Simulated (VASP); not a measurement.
# Al4BSbP2 (P-6m2) in VASP: single point with PBE

Aim: the single point of Al4BSbP2 with PBE.

Program: VASP 6.6.1. These are calculated values, not measurements. Logs are shortened: lines on timing, memory, paths and dates and some standing lists are left out, and cuts for length are marked.

### 1 The cell of the first run

Symmetry: P-6m2, No. 187, hexagonal system. The conventional cell has a = 4.135 Å, b = 4.135 Å, c = 10.293 Å, α = 90.00°, β = 90.00°, γ = 120.00°. Al (site symmetry 3m) has 1 B at 2.22 Å and 3 P at 2.46 Å and 1 Sb at 2.92 Å within 3.0 Å. Al (site symmetry -6m2) has 9 Al at 2.39 to 3.26 Å and 3 B at 2.39 Å and 2 P at 2.80 Å within 3.3 Å. Within 3.3 Å of Al (site symmetry -6m2) lie 3 B at 2.39 Å and 9 Al at 2.39 to 3.26 Å. B (site symmetry -6m2) has 8 Al at 2.22 to 2.39 Å within 2.9 Å. Sb (site symmetry -6m2) has 2 Al at 2.92 Å and 6 P at 3.35 Å within 3.8 Å. P (site symmetry 3m) has 4 Al at 2.46 to 2.80 Å within 3.2 Å.

The cell was generated, and may not be a known phase.

### 2 Single point, PBE

Input file INCAR:

```
PREC = Accurate
ENCUT = 500
EDIFF = 1E-6
ISMEAR = 0
SIGMA = 0.2
LREAL = False
LASPH = True
NELM = 120
ALGO = Normal
ISIF = 2
LWAVE = False
LCHARG = False
GGA = PE
NBANDS = 25
GGA_COMPAT = False
```

Input file KPOINTS:

```
regular mesh
0
Gamma
  4 4 2
```

Input file POSCAR:

```
Al4BSbP2
1.0
    4.1352896538      0.0000000000      0.0000000000
   -2.0676448269      3.5812658922      0.0000000000
    0.0000000000      0.0000000000     10.2931112077
Al B Sb P
4 1 1 2
Direct
    0.0000000000      0.0000000000      0.7839163015
    0.0000000000      0.0000000000      0.2160836985
    0.3333333333      0.6666666667      0.0000000000
    0.6666666667      0.3333333333      0.0000000000
    0.0000000000      0.0000000000      0.0000000000
    0.0000000000      0.0000000000      0.5000000000
    0.3333333333      0.6666666667      0.2720629970
    0.3333333333      0.6666666667      0.7279370030
```

Potentials or basis: VASP PAW PBE potentials, release 64 (Al, B, Sb, P).

On the command line:

```bash
$ cat potpaw_PBE.64/Al/POTCAR potpaw_PBE.64/B/POTCAR potpaw_PBE.64/Sb/POTCAR potpaw_PBE.64/P/POTCAR > POTCAR
$ mpirun -np 1 vasp_std > vasp.out
```

OUTCAR:

```text
PREC = Accurate
   ENCUT = 500
   EDIFF = 1E-6
   ISMEAR = 0
   LREAL = False
   LASPH = True
   NELM = 120
   ISIF = 2
   GGA = PE

 ion  position               nearest neighbor table
   1  0.000  0.000  0.784-   5 2.22   8 2.46   8 2.46   8 2.46   6 2.92   3 3.26   4 3.26   3 3.26
                             4 3.26   3 3.26   4 3.26
   2  0.000  0.000  0.216-   5 2.22   7 2.46   7 2.46   7 2.46   6 2.92   3 3.26   4 3.26   3 3.26
                             4 3.26   3 3.26   4 3.26
   3  0.333  0.667  0.000-   5 2.39   4 2.39   4 2.39   5 2.39   5 2.39   4 2.39   7 2.80   8 2.80
                             1 3.26   2 3.26   1 3.26   2 3.26   1 3.26   2 3.26
   4  0.667  0.333  0.000-   3 2.39   5 2.39   3 2.39   5 2.39   5 2.39   3 2.39   1 3.26   2 3.26
                             2 3.26   1 3.26   2 3.26   1 3.26
   5  0.000  0.000  0.000-   1 2.22   2 2.22   3 2.39   4 2.39   4 2.39   3 2.39   4 2.39   3 2.39

   6  0.000  0.000  0.500-   1 2.92   2 2.92   7 3.35   8 3.35   7 3.35   8 3.35   7 3.35   8 3.35

   7  0.333  0.667  0.272-   2 2.46   2 2.46   2 2.46   3 2.80   6 3.35   6 3.35   6 3.35
   8  0.333  0.667  0.728-   1 2.46   1 2.46   1 2.46   3 2.80   6 3.35   6 3.35   6 3.35

  LATTYP: Found a hexagonal cell.
 ALAT       =     4.1352896538
 C/A-ratio  =     2.4890907456

  Lattice vectors:

 A1 = (   4.1352896538,   0.0000000000,   0.0000000000)
 A2 = (  -2.0676448269,   3.5812658922,   0.0000000000)
 A3 = (   0.0000000000,   0.0000000000,  10.2931112077)

Analysis of symmetry for initial positions (statically):
=====================================================================
 Subroutine PRICEL returns:
 Original cell was already a primitive cell.

 Routine SETGRP: Setting up the symmetry group for a
 hexagonal supercell.

 Subroutine GETGRP returns: Found 12 space group operations
 (whereof 12 operations were pure point group operations)
 out of a pool of 24 trial point group operations.

The static configuration has the point symmetry D_3h.

Analysis of symmetry for dynamics (positions and initial velocities):
=====================================================================
 Subroutine PRICEL returns:
 Original cell was already a primitive cell.

 Routine SETGRP: Setting up the symmetry group for a
 hexagonal supercell.

 Subroutine GETGRP returns: Found 12 space group operations
 (whereof 12 operations were pure point group operations)
 out of a pool of 24 trial point group operations.

The dynamic configuration has the point symmetry D_3h.

 Subroutine INISYM returns: Found 12 space group operations
 (whereof 12 operations are pure point group operations),
 and found     1 'primitive' translations

----------------------------------------------------------------------------------------

                                     Primitive cell

  volume of cell :     152.4366

  direct lattice vectors                    reciprocal lattice vectors
     4.135289654  0.000000000  0.000000000     0.241821029  0.139615436  0.000000000
    -2.067644827  3.581265892  0.000000000     0.000000000  0.279230873  0.000000000
     0.000000000  0.000000000 10.293111208     0.000000000  0.000000000  0.097152356

  length of vectors
     4.135289654  4.135289654 10.293111208     0.279230873  0.279230873  0.097152356

  position of ions in fractional coordinates (direct lattice)
     0.000000000  0.000000000  0.783916301
     0.000000000  0.000000000  0.216083699
     0.333333333  0.666666667  0.000000000
     0.666666667  0.333333333  0.000000000
     0.000000000  0.000000000  0.000000000
     0.000000000  0.000000000  0.500000000
     0.333333333  0.666666667  0.272062997
     0.333333333  0.666666667  0.727937003

  ion indices of the primitive-cell ions
   primitive index   ion index
                 1           1
                 2           2
                 3           3
                 4           4
                 5           5
                 6           6
                 7           7
                 8           8

----------------------------------------------------------------------------------------

 KPOINTS: regular mesh

Automatic generation of k-mesh.
 Grid dimensions read from file:
 generate k-points for:    4    4    2

 Generating k-lattice:

  Cartesian coordinates                     Fractional coordinates (reciprocal lattice)
     0.060455257  0.034903859  0.000000000     0.250000000 -0.000000000  0.000000000
     0.000000000  0.069807718  0.000000000     0.000000000  0.250000000  0.000000000
     0.000000000  0.000000000  0.048576178     0.000000000  0.000000000  0.500000000

  Length of vectors
     0.069807718  0.069807718  0.048576178

  Shift w.r.t. Gamma in fractional coordinates (k-lattice)
     0.000000000  0.000000000  0.000000000

 Subroutine IBZKPT returns following result:
 ===========================================

 Found      8 irreducible k-points:

 Following reciprocal coordinates:
            Coordinates               Weight
  0.000000  0.000000  0.000000      1.000000
  0.250000  0.000000  0.000000      6.000000
  0.500000  0.000000  0.000000      3.000000
  0.250000  0.250000  0.000000      6.000000
  0.000000  0.000000  0.500000      1.000000
  0.250000  0.000000  0.500000      6.000000
  0.500000  0.000000  0.500000      3.000000
  0.250000  0.250000  0.500000      6.000000
   k-points           NKPTS =      8   k-points in BZ     NKDIM =      8   number of bands    NBANDS=     25
   number of dos      NEDOS =    301   number of ions     NIONS =      8
   total plane-waves  NPLWV =  72000
   dimension x,y,z NGX =    30 NGY =   30 NGZ =   80
   dimension x,y,z NGXF=    60 NGYF=   60 NGZF=  160
   ions per type =               4   1   1   2
   NGX,Y,Z   is equivalent  to a cutoff of  12.06, 12.06, 12.92 a.u.
   NGXF,Y,Z  is equivalent  to a cutoff of  24.12, 24.12, 25.84 a.u.
 SYSTEM =  unknown system
   PREC   = accura    normal or accurate (medium, high low for compatibility)
   ISTART =      0    job   : 0-new  1-cont  2-samecut
   ICHARG =      2    charge: 1-file 2-atom 10-const
   ISPIN  =      1    spin polarized calculation?
   LNONCOLLINEAR =      F non collinear calculations
   LSORBIT =      F    spin-orbit coupling
   LASPH  =      T    aspherical Exc in radial PAW
   ENCUT  =  500.0 eV  36.75 Ry    6.06 a.u.   7.54  7.54 18.77*2*pi/ulx,y,z
   NELM   =    120;   NELMIN=  2; NELMDL= -5     # of ELM steps
   EDIFF  = 0.1E-05   stopping-criterion for ELM
   LREAL  =      F    real-space projection
   EDIFFG = 0.1E-04   stopping-criterion for IOM
   NSW    =      0    number of steps for IOM
   IBRION =     -1    ionic relax: 0-MD 1-quasi-New 2-CG
   NFREE  =      0    steps in history (QN), initial steepest desc. (CG)
   ISIF   =      2    stress and relaxation
   ISYM   =      2    0-nonsym 1-usesym 2-fastsym
   POTIM  = 0.5000    time-step for ionic-motion
   TEBEG  =    0.0;   TEEND  =   0.0 temperature during run
   PSTRESS=    0.0 pullay stress
   NELECT =      30.0000    total number of electrons
   NUPDOWN=      -1.0000    fix difference up-down
   EMIN   =  10.00;   EMAX   =-10.00  energy-range for DOS
   EFERMI =   0.00;   METHOD = LEGACY
   ISMEAR =     0;   SIGMA  =   0.20  broadening in eV -4-tet -1-fermi 0-gaus
   EFERMI_NEDOS =   21; number of points for ismear=-14 and -15
   IALGO  =     38    algorithm
   IMIX   =      4    mixing-type and parameters
     AMIX     =   0.40;   BMIX     =  1.00
     AMIX_MAG =   1.60;   BMIX_MAG =  1.00
  volume/ion in A,a.u.               =      19.05       128.59
  Fermi-wavevector in a.u.,A,eV,Ry     =   0.952253  1.799497 12.337561  0.906785
  Thomas-Fermi vector in A             =   2.080798
   LORBIT       =      0    0 simple, 1 ext, 2 COOP (PROOUT), +10 PAW based schemes
   GGA     = PE    functional components
   LHFCALC =     F    Hartree Fock is set to
   AEXX    =    0.0000 exact exchange contribution
   IVDW    =     0    specifies the selected vdW correction
   LEPSILON=     F    determine dielectric tensor
   LRPA    =     F    only Hartree local field effects (RPA)
 non-spin polarized calculation
 Gauss-broadening in eV      SIGMA  =   0.20
  energy-cutoff  :      500.00
  volume of cell :      152.44
 maximum number of plane-waves:      3891
   NGX = 15   NGY = 15   NGZ = 37

 number of electron      29.9999999 magnetization

 Free energy of the ion-electron system (eV)
  ---------------------------------------------------
  ext. energy  EPLUGINS =         0.00000000
  ---------------------------------------------------
  free energy    TOTEN  =       -34.37042137 eV

  energy without entropy =      -34.27790381  energy(sigma->0) =      -34.32416259

 E-fermi :   6.4940     XC(G=0):  -9.6846

 val. band max:        6.4831931787   @ k =   0.2500   0.0000   0.5000
 cond. band min:       6.5192814291   @ k =   0.2500   0.2500   0.5000
 fundamental gap:      0.0360882504
 Fermi energy:         6.4940062642

 k-point     1 :       0.0000    0.0000    0.0000
  band No.  band energies     occupation
      1      -6.1237      2.00000
      2      -5.1493      2.00000
      3      -4.4199      2.00000
      4      -2.0959      2.00000
      5       0.5870      2.00000
      6       3.4194      2.00000
[... 17 lines left out ...]
     24       9.7965      0.00000
     25      10.2627      0.00000

 k-point     2 :       0.2500    0.0000    0.0000
  band No.  band energies     occupation
      1      -5.5397      2.00000
      2      -4.6840      2.00000
      3      -3.8654      2.00000
      4      -2.1027      2.00000
      5       0.5658      2.00000
      6       0.8948      2.00000
[... 17 lines left out ...]
     24      10.5779      0.00000
     25      11.2354      0.00000
[... 138 lines left out ...]
     24      12.0891      0.00000
     25      12.1891      0.00000

 k-point     8 :       0.2500    0.2500    0.5000
  band No.  band energies     occupation
      1      -4.4259      2.00000
      2      -4.2289      2.00000
      3      -2.8436      2.00000
      4      -2.5365      2.00000
      5      -0.8069      2.00000
      6      -0.0614      2.00000
[... 17 lines left out ...]
     24      10.9782      0.00000
     25      11.1673      0.00000

------------------------ aborting loop because EDIFF is reached ----------------------------------------

  FORCE on cell =-STRESS in cart. coord.  units (eV):
  Direction    XX          YY          ZZ          XY          YZ          ZX
  --------------------------------------------------------------------------------------
  -------------------------------------------------------------------------------------
  Total       -0.1756072     -0.1756072      0.3596581      0.0000000     -0.0000000      0.0000000
  in kB       -1.8457107     -1.8457107      3.7801696      0.0000000     -0.0000000      0.0000000
  external PRESSURE =       0.0295828 kB  Pullay stress =       0.0000000 kB

 VOLUME and BASIS-vectors are now :
 -----------------------------------------------------------------------------
  energy-cutoff  :      500.00
  volume of cell :      152.44
      direct lattice vectors                 reciprocal lattice vectors
     4.135289654  0.000000000  0.000000000     0.241821029  0.139615436  0.000000000
    -2.067644827  3.581265892  0.000000000     0.000000000  0.279230873  0.000000000
     0.000000000  0.000000000 10.293111208     0.000000000  0.000000000  0.097152356

 POSITION                                       TOTAL-FORCE (eV/Angst)
 -----------------------------------------------------------------------------------
      0.00000      0.00000      8.06894         0.000000      0.000000      0.061575
      0.00000      0.00000      2.22417         0.000000      0.000000     -0.061575
     -0.00000      2.38751      0.00000        -0.000000      0.000000      0.000000
      2.06764      1.19376      0.00000         0.000000      0.000000      0.000000
      0.00000      0.00000      0.00000         0.000000      0.000000      0.000000
      0.00000      0.00000      5.14656         0.000000     -0.000000      0.000000
     -0.00000      2.38751      2.80037        -0.000000     -0.000000      0.054341
     -0.00000      2.38751      7.49274         0.000000     -0.000000     -0.054341
 -----------------------------------------------------------------------------------
    total drift:                                0.000000     -0.000000     -0.000000

  FREE ENERGIE OF THE ION-ELECTRON SYSTEM (eV)
  ---------------------------------------------------
  free  energy   TOTEN  =       -34.3704213686 eV

  energy  without entropy=      -34.2779038131  energy(sigma->0) =      -34.32416259
```

It took 33 s on 1 thread of Intel Xeon 8481C, shared host; peak memory 0.26 GiB.

Results:

```
Free energy            : -34.3704 eV
Pressure               : 0.0 GPa
Largest force          : 0.062 eV/Å
Band gap on the k mesh : zero (bands 15 and 16 overlap by 0.81 eV)
```

Forces in eV/Å, atoms in the order of the input:
```
Al   0.000  0.000  0.062
Al   0.000  0.000 -0.062
Al   0.000  0.000  0.000
Al   0.000  0.000  0.000
B    0.000  0.000  0.000
Sb   0.000  0.000  0.000
P    0.000  0.000  0.054
P    0.000  0.000 -0.054
```

Stress tensor (GPa, compression positive):
```
-0.18  0.00  0.00
 0.00 -0.18  0.00
 0.00  0.00  0.38
```

Caveat: the k points lie up to 0.44 Å⁻¹ apart, too coarse for converged energies and pressures of a metal; spin-orbit coupling is left out, which moves the levels of the heavy elements.

The gap in the log of VASP goes by the Fermi energy; the results here count the filled bands.